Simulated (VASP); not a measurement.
# BeC2 (I4/mmm) in VASP: notebook

The runs below take BeC2 through vibrations by perturbation theory, with LDA.

All numbers are computed with VASP 6.6.1; they aren't measurements. Logs are shortened: lines on timing, memory, paths and dates and some standing lists are left out, and cuts for length are marked.

### 1 The cell of the first run

It takes space group I4/mmm (No. 139, tetragonal). Conventional cell: a = 3.248 Å, b = 3.248 Å, c = 4.643 Å, α = 90.00°, β = 90.00°, γ = 90.00°. Be (site symmetry 4/mmm) has 10 C at 1.70 to 2.38 Å within 2.4 Å. C (site symmetry 4mm) has 1 C at 1.24 Å and 1 Be at 1.70 Å within 1.7 Å.

### 2 Vibrations by perturbation theory, LDA

Contents of INCAR:

```
SYSTEM = BeC2
  PREC = Accurate
  ENCUT = 520
  EDIFF = 1E-8
  ISMEAR = 0
  SIGMA = 0.01
  LREAL = .False.
  LASPH = .True.
  NELM = 100
  ALGO = Normal
  ISIF = 2
  LWAVE = .False.
  LCHARG = .True.
  IBRION = 8
  NSW = 1
  LEPSILON = .True.
```

Contents of KPOINTS:

```
Automatic mesh
0
Gamma
  12 12 12
  0 0 0
```

Contents of POSCAR:

```
BeC2
1.0
   -1.6237943168      1.6237943168      2.3214236899
    1.6237943168     -1.6237943168      2.3214236899
    1.6237943168      1.6237943168     -2.3214236899
Be C
1 2
Direct
    0.0000000000      0.0000000000      0.0000000000
    0.6340412362      0.6340412362      0.0000000000
    0.3659587638      0.3659587638      0.0000000000
```

Potentials or basis: VASP PAW LDA potentials, release 64 (Be, C).

Started as:

```
$ cat potpaw_LDA.64/Be/POTCAR potpaw_LDA.64/C/POTCAR > POTCAR
$ mpirun -np 1 vasp_std > vasp.out
```

OUTCAR:

```text
SYSTEM = BeC2
   PREC = Accurate
   ENCUT = 520
   EDIFF = 1E-8
   ISMEAR = 0
   LREAL = .False.
   LASPH = .True.
   NELM = 100
   ISIF = 2
   IBRION = 8
   NSW = 1
   LEPSILON = .True.

 ion  position               nearest neighbor table
   1  0.000  0.000  0.000-   2 1.70   3 1.70
   2  0.634  0.634  0.000-   3 1.24   1 1.70
   3  0.366  0.366  0.000-   2 1.24   1 1.70

  LATTYP: Found a body centered tetragonal cell.
 ALAT       =     3.2475886336
 C/A-ratio  =     1.4296291506

  Lattice vectors:

 A1 = (  -1.6237943168,   1.6237943168,   2.3214236899)
 A2 = (   1.6237943168,  -1.6237943168,   2.3214236899)
 A3 = (   1.6237943168,   1.6237943168,  -2.3214236899)

Analysis of symmetry for initial positions (statically):
=====================================================================
 Subroutine PRICEL returns:
 Original cell was already a primitive cell.

 Routine SETGRP: Setting up the symmetry group for a
 body centered tetragonal supercell.

 Subroutine GETGRP returns: Found 16 space group operations
 (whereof 16 operations were pure point group operations)
 out of a pool of 16 trial point group operations.

The static configuration has the point symmetry D_4h.

Analysis of symmetry for dynamics (positions and initial velocities):
=====================================================================
 Subroutine PRICEL returns:
 Original cell was already a primitive cell.

 Routine SETGRP: Setting up the symmetry group for a
 body centered tetragonal supercell.

 Subroutine GETGRP returns: Found 16 space group operations
 (whereof 16 operations were pure point group operations)
 out of a pool of 16 trial point group operations.

The dynamic configuration has the point symmetry D_4h.

[... 548 lines left out ...]
  --------------------------------------------------------------------------------
  x     0.00000     0.00000     0.00000     0.00000     0.00000     0.00000
  y     0.00000     0.00000     0.00000     0.00000     0.00000     0.00000
  z     0.00000     0.00000     0.00000     0.00000     0.00000     0.00000

 PIEZOELECTRIC TENSOR (including local field effects)  for field in x, y, z        (C/m^2)
          XX          YY          ZZ          XY          YZ          ZX
  --------------------------------------------------------------------------------
  x     0.00000     0.00000     0.00000     0.00000     0.00000     0.00000
  y     0.00000     0.00000     0.00000     0.00000     0.00000     0.00000
  z     0.00000     0.00000     0.00000     0.00000     0.00000     0.00000

 BORN EFFECTIVE CHARGES (including local field effects) (in |e|, cummulative output)
 ---------------------------------------------------------------------------------
 ion    1
    1     2.93870     0.00000     0.00000
    2     0.00000     2.93870     0.00000
    3     0.00000     0.00000     1.03029
 ion    2
    1    -1.46935    -0.00000     0.00000
    2    -0.00000    -1.46935     0.00000
    3     0.00000     0.00000    -0.51514
 ion    3
    1    -1.46935     0.00000     0.00000
    2     0.00000    -1.46935     0.00000
    3     0.00000     0.00000    -0.51514

 INTERNAL STRAIN TENSOR FOR ION    3 for displacements in x,y,z  (eV/Angst):
          X           Y           Z          XY          YZ          ZX
  --------------------------------------------------------------------------------
  x     0.00000     0.00000     0.00000     0.00000     0.00000    -1.74837
  y     0.00000     0.00000     0.00000     0.00000    -2.45732     0.00000
  z    -0.59267    -0.59267    75.96031     0.00000     0.00000     0.00000

 SECOND DERIVATIVES (NOT SYMMETRIZED)
 ------------------------------------
               1X          1Y          1Z          2X          2Y          2Z          3X          3Y          3Z
  1X     5.309111   -0.000000    0.000000   -2.654556   -0.000000    0.000000   -2.654556   -0.000000    0.000000
  1Y     0.000000    5.309111    0.000000    0.000000   -2.654556    0.000000    0.000000   -2.654556    0.000000
  1Z     0.000000    0.000000  -27.090486    0.000000    0.000000   13.545243    0.000000    0.000000   13.545243
  2X    -2.654548    0.000000    0.000000   -2.981842   -0.000000    0.000000    5.636390    0.000000    0.000000
  2Y     0.000000   -2.654548    0.000000    0.000000   -2.981842    0.000000    0.000000    5.636390   -0.000000
  2Z     0.000000    0.000000   13.544895    0.000000   -0.000000  -91.432440    0.000000    0.000000   77.887546
  3X    -2.654548    0.000000    0.000000    5.636390    0.000000    0.000000   -2.981842   -0.000000    0.000000
  3Y     0.000000   -2.654548    0.000000    0.000000    5.636390   -0.000000    0.000000   -2.981842    0.000000
  3Z     0.000000    0.000000   13.544895    0.000000    0.000000   77.887546    0.000000   -0.000000  -91.432440

 Eigenvectors and eigenvalues of the dynamical matrix
 ----------------------------------------------------

   1 f  =   58.696912 THz   368.803576 2PiTHz 1957.918238 cm-1   242.750814 meV
             X         Y         Z           dx          dy          dz
      0.000000  0.000000  0.000000     0.000000   -0.000000   -0.000000
      0.000000  0.000000  2.943757    -0.000000    0.000000   -0.707107
      0.000000  0.000000  1.699091     0.000000   -0.000000    0.707107
[... 43 lines left out ...]
   9 f/i=   14.070494 THz    88.407521 2PiTHz  469.341160 cm-1    58.190861 meV
             X         Y         Z           dx          dy          dz
      0.000000  0.000000  0.000000     0.123129    0.843806    0.000000
      0.000000  0.000000  2.943757    -0.053331   -0.365474    0.000000
      0.000000  0.000000  1.699091    -0.053331   -0.365474    0.000000

--------------------------------------------------------------------------------------------------------

 MACROSCOPIC STATIC DIELECTRIC TENSOR IONIC CONTRIBUTION
 ------------------------------------------------------
          -0.000000     0.000000    -0.000000
           0.000000    -0.000000    -0.000000
          -0.000000    -0.000000     0.289596
 ------------------------------------------------------

 ELASTIC MODULI CONTR FROM IONIC RELAXATION (kBar)
 Direction    XX          YY          ZZ          XY          YZ          ZX
 --------------------------------------------------------------------------------
 XX          -0.2715     -0.2715     34.7984      0.0000     -0.0000     -0.0000
 YY          -0.2715     -0.2715     34.7984      0.0000     -0.0000     -0.0000
 ZZ          34.7984     34.7984  -4459.9442      0.0000      0.0000      0.0000
 XY           0.0000      0.0000      0.0000      0.0000      0.0000      0.0000
 YZ          -0.0000     -0.0000      0.0000      0.0000    -91.6998      0.0000
 ZX          -0.0000     -0.0000      0.0000      0.0000      0.0000    -46.4211
 --------------------------------------------------------------------------------

 PIEZOELECTRIC TENSOR IONIC CONTR  for field in x, y, z        (C/m^2)
          XX          YY          ZZ          XY          YZ          ZX
  --------------------------------------------------------------------------------
  x     0.00000     0.00000    -0.00000     0.00000     0.00000     0.00000
  y     0.00000     0.00000    -0.00000     0.00000     0.00000    -0.00000
  z    -0.00000    -0.00000     0.00000     0.00000     0.00000     0.00000
```

OSZICAR:

```text
N       E                     dE             d eps       ncg     rms          rms(c)
DAV:   1     0.134202231848E+02    0.13420E+02   -0.56589E+03  2950   0.102E+03
DAV:   2    -0.224919384679E+02   -0.35912E+02   -0.34588E+02  4184   0.156E+02
DAV:   3    -0.236242079894E+02   -0.11323E+01   -0.11299E+01  3750   0.298E+01
[... 176 lines left out ...]
RMM:   8    -0.138413165761E+00   -0.90491E-06   -0.27215E-08  5141   0.696E-04    0.212E-04
RMM:   9    -0.138413144131E+00    0.21630E-07   -0.26040E-08  5229   0.273E-04    0.217E-05
RMM:  10    -0.138413226852E+00   -0.82721E-07   -0.32088E-08  5346   0.145E-04    0.918E-06
RMM:  11    -0.138413238639E+00   -0.11787E-07   -0.48755E-08  5407   0.128E-04    0.119E-06
RMM:  12    -0.138413239502E+00   -0.86272E-09    0.96860E-09  4797   0.124E-04    0.270E-07
 Linear response finished
```

stdout:

```text
POSCAR found type information on POSCAR BeC
 POSCAR found :  2 types and       3 ions
 scaLAPACK will be used
 LDA part: xc-table for (Slater(with rela. corr.)+CA(PZ))
 , standard interpolation
 POSCAR, INCAR and KPOINTS ok, starting setup
 FFT: planning ... GRIDC
 FFT: planning ... GRID_SOFT
 FFT: planning ... GRID
[... 33 lines left out ...]
 first order change of Fermi-energy  -0.34903E-02
 force on displaced ion       1 direction 3 :  -0.000  -0.000 -27.090
 Born effective charge ion    1 direction 3 :   0.000   0.000   1.030
 Linear response progress:
 first order change of Fermi-energy   0.37659E-04
 force on displaced ion       2 direction 1 :  -2.982   0.000  -0.001
 Born effective charge ion    2 direction 1 :  -1.470   0.000   0.001
 Linear response progress:
 first order change of Fermi-energy   0.10476E+01
 force on displaced ion       2 direction 3 :  -0.000  -0.000 -91.432
 Born effective charge ion    2 direction 3 :   0.000   0.000  -0.513
 Born effective charges drift removed
 Linear response finished
```

It took 4.7 min on 1 thread of Intel Xeon Platinum 8259CL at 2.50GHz (Skylake/Cascade Lake), shared host; peak memory 0.35 GiB.

Results:

| Item | Value |
| --- | --- |
| Electronic dielectric tensor (diagonal) | 7.43, 7.43, 10.53 |
| Born charges (mean of the diagonal) | Be +2.30; C -1.15 e |
| Highest phonon frequency at Γ | 1958 cm⁻¹ |
| Most unstable mode | 469i cm⁻¹ |

Phonon frequencies in cm⁻¹ (negative: imaginary):
```csv
q point,frequencies
"(0.000, 0.000, 0.000)",-469 -469 0 0 0 442 442 1060 1958
```

Electronic dielectric tensor:
```
 7.43  0.00  0.00
 0.00  7.43  0.00
 0.00  0.00 10.53
```

Born effective charge tensors (e):
atom 1, Be
```
2.94 0.00 0.00
0.00 2.94 0.00
0.00 0.00 1.03
```
atom 2, C
```
-1.47  0.00  0.00
 0.00 -1.47  0.00
 0.00  0.00 -0.52
```
atom 3, C
```
-1.47  0.00  0.00
 0.00 -1.47  0.00
 0.00  0.00 -0.52
```

Caveat: the cell stands under pressure or tension, which shifts response properties; some modes are imaginary.

[end of part 1 of 2]
